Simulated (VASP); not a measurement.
# Br (Fm-3m) in VASP: single point with PBEsol

Aim: the single point of Br with PBEsol.

Everything below comes from runs of VASP 6.6.1. Logs are shortened: lines on timing, memory, paths and dates and some standing lists are left out, and cuts for length are marked.

### 1 The cell of the first run

Symmetry: Fm-3m, No. 225, cubic system. Conventional cell: a = 6.684 Å, b = 6.684 Å, c = 6.684 Å, α = 90.00°, β = 90.00°, γ = 90.00°.

### 2 Single point, PBEsol

File INCAR:

```
SYSTEM = Br
PREC     = Accurate       ! precision mode
ENCUT    = 500            ! plane-wave cutoff, eV
EDIFF    = 1E-6           ! SCF threshold, eV
ISMEAR   = -1             ! smearing method
SIGMA    = 0.1            ! smearing width, eV
LREAL    = .False.        ! projectors in reciprocal space
LASPH    = .True.         ! aspherical terms in the spheres
NELM     = 120            ! most SCF steps
ALGO     = Normal         ! electronic algorithm
ISIF     = 2              ! what is computed and relaxed
LWAVE    = .False.        ! write WAVECAR
LCHARG   = .False.        ! write CHGCAR
GGA      = PS             ! functional
NBANDS   = 10             ! bands
GGA_COMPAT= .False.
```

File KPOINTS:

```
regular mesh
0
Gamma
  6 6 6
  0 0 0
```

File POSCAR:

```
Br
1.0
    0.0000000000      3.3420420000      3.3420420000
    3.3420420000      0.0000000000      3.3420420000
    3.3420420000      3.3420420000      0.0000000000
Br
1
Direct
    0.5000000000      0.5000000000      0.5000000000
```

Potentials or basis: VASP PAW PBE potentials, release 64 (Br).

On the command line:

```console
> cat potpaw_PBE.64/Br/POTCAR > POTCAR
> mpirun -np 1 vasp_std > vasp.out
```

OUTCAR:

```text
SYSTEM = Br
   PREC = Accurate
   ENCUT = 500
   EDIFF = 1E-6
   ISMEAR = -1
   LREAL = .False.
   LASPH = .True.
   NELM = 120
   ISIF = 2
   GGA = PS

 ion  position               nearest neighbor table
   1  0.500  0.500  0.500-

  LATTYP: Found a face centered cubic cell.
 ALAT       =     6.6840840000

  Lattice vectors:

 A1 = (   0.0000000000,   3.3420420000,   3.3420420000)
 A2 = (   3.3420420000,   0.0000000000,   3.3420420000)
 A3 = (   3.3420420000,   3.3420420000,   0.0000000000)

Analysis of symmetry for initial positions (statically):
=====================================================================
 Subroutine PRICEL returns:
 Original cell was already a primitive cell.

 Routine SETGRP: Setting up the symmetry group for a
 face centered cubic supercell.

 Subroutine GETGRP returns: Found 48 space group operations
 (whereof 48 operations were pure point group operations)
 out of a pool of 48 trial point group operations.

The static configuration has the point symmetry O_h .

Analysis of symmetry for dynamics (positions and initial velocities):
=====================================================================
 Subroutine PRICEL returns:
 Original cell was already a primitive cell.

 Routine SETGRP: Setting up the symmetry group for a
 face centered cubic supercell.

 Subroutine GETGRP returns: Found 48 space group operations
 (whereof 48 operations were pure point group operations)
 out of a pool of 48 trial point group operations.

The dynamic configuration has the point symmetry O_h .

 Subroutine INISYM returns: Found 48 space group operations
 (whereof 48 operations are pure point group operations),
 and found     1 'primitive' translations

----------------------------------------------------------------------------------------

                                     Primitive cell

  volume of cell :      74.6562

  direct lattice vectors                    reciprocal lattice vectors
     0.000000000  3.342042000  3.342042000    -0.149609131  0.149609131  0.149609131
     3.342042000  0.000000000  3.342042000     0.149609131 -0.149609131  0.149609131
     3.342042000  3.342042000  0.000000000     0.149609131  0.149609131 -0.149609131

  length of vectors
     4.726361122  4.726361122  4.726361122     0.259130616  0.259130616  0.259130616

  position of ions in fractional coordinates (direct lattice)
     0.500000000  0.500000000  0.500000000

  ion indices of the primitive-cell ions
   primitive index   ion index
                 1           1

----------------------------------------------------------------------------------------

 KPOINTS: regular mesh

Automatic generation of k-mesh.
 Grid dimensions read from file:
 generate k-points for:    6    6    6

 Generating k-lattice:

  Cartesian coordinates                     Fractional coordinates (reciprocal lattice)
    -0.024934855  0.024934855  0.024934855     0.166666667  0.000000000  0.000000000
     0.024934855 -0.024934855  0.024934855     0.000000000  0.166666667  0.000000000
     0.024934855  0.024934855 -0.024934855     0.000000000  0.000000000  0.166666667

  Length of vectors
     0.043188436  0.043188436  0.043188436

  Shift w.r.t. Gamma in fractional coordinates (k-lattice)
     0.000000000  0.000000000  0.000000000

 Subroutine IBZKPT returns following result:
 ===========================================

 Found     16 irreducible k-points:

 Following reciprocal coordinates:
            Coordinates               Weight
  0.000000  0.000000  0.000000      1.000000
  0.166667  0.000000  0.000000      8.000000
  0.333333  0.000000  0.000000      8.000000
  0.500000  0.000000  0.000000      4.000000
  0.166667  0.166667  0.000000      6.000000
  0.333333  0.166667  0.000000     24.000000
[... 8 lines left out ...]
 -0.333333  0.333333  0.166667     24.000000
 -0.333333  0.500000  0.166667     12.000000
   k-points           NKPTS =     16   k-points in BZ     NKDIM =     16   number of bands    NBANDS=     10
   number of dos      NEDOS =    301   number of ions     NIONS =      1
   total plane-waves  NPLWV =  46656
   dimension x,y,z NGX =    36 NGY =   36 NGZ =   36
   dimension x,y,z NGXF=    72 NGYF=   72 NGZF=   72
   ions per type =               1
   NGX,Y,Z   is equivalent  to a cutoff of  12.66, 12.66, 12.66 a.u.
   NGXF,Y,Z  is equivalent  to a cutoff of  25.33, 25.33, 25.33 a.u.
 SYSTEM =  Br
   PREC   = accura    normal or accurate (medium, high low for compatibility)
   ISTART =      0    job   : 0-new  1-cont  2-samecut
   ICHARG =      2    charge: 1-file 2-atom 10-const
   ISPIN  =      1    spin polarized calculation?
   LNONCOLLINEAR =      F non collinear calculations
   LSORBIT =      F    spin-orbit coupling
   LASPH  =      T    aspherical Exc in radial PAW
   ENCUT  =  500.0 eV  36.75 Ry    6.06 a.u.   8.62  8.62  8.62*2*pi/ulx,y,z
   NELM   =    120;   NELMIN=  2; NELMDL= -5     # of ELM steps
   EDIFF  = 0.1E-05   stopping-criterion for ELM
   LREAL  =      F    real-space projection
   EDIFFG = 0.1E-04   stopping-criterion for IOM
   NSW    =      0    number of steps for IOM
   IBRION =     -1    ionic relax: 0-MD 1-quasi-New 2-CG
   NFREE  =      0    steps in history (QN), initial steepest desc. (CG)
   ISIF   =      2    stress and relaxation
   ISYM   =      2    0-nonsym 1-usesym 2-fastsym
   POTIM  = 0.5000    time-step for ionic-motion
   TEBEG  =    0.0;   TEEND  =   0.0 temperature during run
   PSTRESS=    0.0 pullay stress
   NELECT =       7.0000    total number of electrons
   NUPDOWN=      -1.0000    fix difference up-down
   EMIN   =  10.00;   EMAX   =-10.00  energy-range for DOS
   EFERMI =   0.00;   METHOD = LEGACY
   ISMEAR =    -1;   SIGMA  =   0.10  broadening in eV -4-tet -1-fermi 0-gaus
   EFERMI_NEDOS =   21; number of points for ismear=-14 and -15
   IALGO  =     38    algorithm
   IMIX   =      4    mixing-type and parameters
     AMIX     =   0.40;   BMIX     =  1.00
     AMIX_MAG =   1.60;   BMIX_MAG =  1.00
  volume/ion in A,a.u.               =      74.66       503.80
  Fermi-wavevector in a.u.,A,eV,Ry     =   0.743736  1.405458  7.525975  0.553144
  Thomas-Fermi vector in A             =   1.838922
   LORBIT       =      0    0 simple, 1 ext, 2 COOP (PROOUT), +10 PAW based schemes
   GGA     = PS    functional components
   LHFCALC =     F    Hartree Fock is set to
   AEXX    =    0.0000 exact exchange contribution
   IVDW    =     0    specifies the selected vdW correction
   LEPSILON=     F    determine dielectric tensor
   LRPA    =     F    only Hartree local field effects (RPA)
 non-spin polarized calculation
  energy-cutoff  :      500.00
  volume of cell :       74.66
 maximum number of plane-waves:      1917
 NGX is ok and might be reduce to    36
   NGX = 17   NGY = 17   NGZ = 17

 number of electron       7.0000000 magnetization

 Free energy of the ion-electron system (eV)
  ---------------------------------------------------
  ext. energy  EPLUGINS =         0.00000000
  ---------------------------------------------------
  free energy    TOTEN  =        -0.41012017 eV

  energy without entropy =       -0.19908036  energy(sigma->0) =       -0.30460027

 E-fermi :  -4.8742     XC(G=0):  -5.1555

 val. band max:       -4.8955252267   @ k =   0.1667   0.1667   0.0000
 cond. band min:      -4.8671102482   @ k =  -0.1667   0.1667   0.0000
 fundamental gap:      0.0284149785
 Fermi energy:        -4.8741631608

 k-point     1 :       0.0000    0.0000    0.0000
  band No.  band energies     occupation
      1     -17.4677      2.00000
      2      -4.8350      0.80682
      3      -4.8350      0.80682
      4      -4.8350      0.80682
      5       1.1013      0.00000
      6       6.6106      0.00000
      7       6.6106      0.00000
      8       6.6106      0.00000
      9       8.4106      0.00000
     10       8.4106      0.00000

 k-point     2 :       0.1667    0.0000    0.0000
  band No.  band energies     occupation
      1     -17.4542      2.00000
      2      -5.0322      1.65858
      3      -4.8558      0.90853
      4      -4.8558      0.90852
      5       1.5835      0.00000
      6       5.8912      0.00000
      7       6.7582      0.00000
      8       6.7582      0.00000
      9       8.0382      0.00000
     10       8.0382      0.00000

 k-point     3 :       0.3333    0.0000    0.0000
  band No.  band energies     occupation
      1     -17.4269      2.00000
      2      -5.3781      1.98712
      3      -4.8965      1.11138
      4      -4.8965      1.11138
      5       2.6123      0.00000
      6       5.1012      0.00000
      7       6.5322      0.00000
      8       6.5322      0.00000
      9       8.6610      0.00000
     10       8.6610      0.00000

 k-point     4 :       0.5000    0.0000    0.0000
  band No.  band energies     occupation
      1     -17.4131      2.00000
      2      -5.5330      1.99725
      3      -4.9165      1.20853
      4      -4.9165      1.20853
      5       3.1843      0.00000
      6       4.8401      0.00000
      7       6.3262      0.00000
      8       6.3262      0.00000
      9       8.9520      0.00000
     10       9.8428      0.00000
[... 118 lines left out ...]
 k-point    14 :       0.5000    0.3333    0.1667
  band No.  band energies     occupation
      1     -17.4089      2.00000
      2      -5.3602      1.98462
      3      -5.1096      1.82663
      4      -4.9795      1.48277
      5       3.4731      0.00000
      6       4.9657      0.00000
      7       5.1728      0.00000
      8       7.1447      0.00000
      9       8.1290      0.00000
     10       9.7257      0.00000

 k-point    15 :      -0.3333    0.3333    0.1667
  band No.  band energies     occupation
      1     -17.3997      2.00000
      2      -5.3717      1.98629
      3      -5.1949      1.92219
      4      -5.0181      1.61661
      5       4.3261      0.00000
      6       4.3733      0.00000
      7       5.2814      0.00000
      8       6.7579      0.00000
      9       8.4401      0.00000
     10       9.5610      0.00000

 k-point    16 :      -0.3333    0.5000    0.1667
  band No.  band energies     occupation
      1     -17.3953      2.00000
      2      -5.3794      1.98729
      3      -5.1775      1.90811
      4      -5.0844      1.78233
      5       3.8900      0.00000
      6       4.7640      0.00000
      7       5.4274      0.00000
      8       6.6819      0.00000
      9       9.1674      0.00000
     10       9.9582      0.00000

------------------------ aborting loop because EDIFF is reached ----------------------------------------

  FORCE on cell =-STRESS in cart. coord.  units (eV):
  Direction    XX          YY          ZZ          XY          YZ          ZX
  --------------------------------------------------------------------------------------
  -------------------------------------------------------------------------------------
  Total       -0.4038957     -0.4038957     -0.4038957     -0.0000000     -0.0000000      0.0000000
  in kB       -8.6679048     -8.6679048     -8.6679048     -0.0000000     -0.0000000      0.0000000
  external PRESSURE =      -8.6679048 kB  Pullay stress =       0.0000000 kB

 VOLUME and BASIS-vectors are now :
 -----------------------------------------------------------------------------
  energy-cutoff  :      500.00
  volume of cell :       74.66
      direct lattice vectors                 reciprocal lattice vectors
     0.000000000  3.342042000  3.342042000    -0.149609131  0.149609131  0.149609131
     3.342042000  0.000000000  3.342042000     0.149609131 -0.149609131  0.149609131
     3.342042000  3.342042000  0.000000000     0.149609131  0.149609131 -0.149609131

 POSITION                                       TOTAL-FORCE (eV/Angst)
 -----------------------------------------------------------------------------------
      3.34204      3.34204      3.34204        -0.000000     -0.000000     -0.000000
 -----------------------------------------------------------------------------------
    total drift:                                0.000000      0.000000      0.000000

  FREE ENERGIE OF THE ION-ELECTRON SYSTEM (eV)
  ---------------------------------------------------
  free  energy   TOTEN  =        -0.4101201712 eV

  energy  without entropy=       -0.1990803603  energy(sigma->0) =       -0.30460027
```

It took 5.8 s on 1 thread of Intel Xeon 6975P-C (Granite Rapids), shared host; peak memory 0.19 GiB.

Results:

- Free energy: -0.4101 eV
- Pressure: -0.9 GPa

Caveat: the PAW data sets were made with another functional, which shifts forces and pressure a little; an odd number of electrons without spin polarisation forces a metal; a magnetic or distorted state may lie lower.
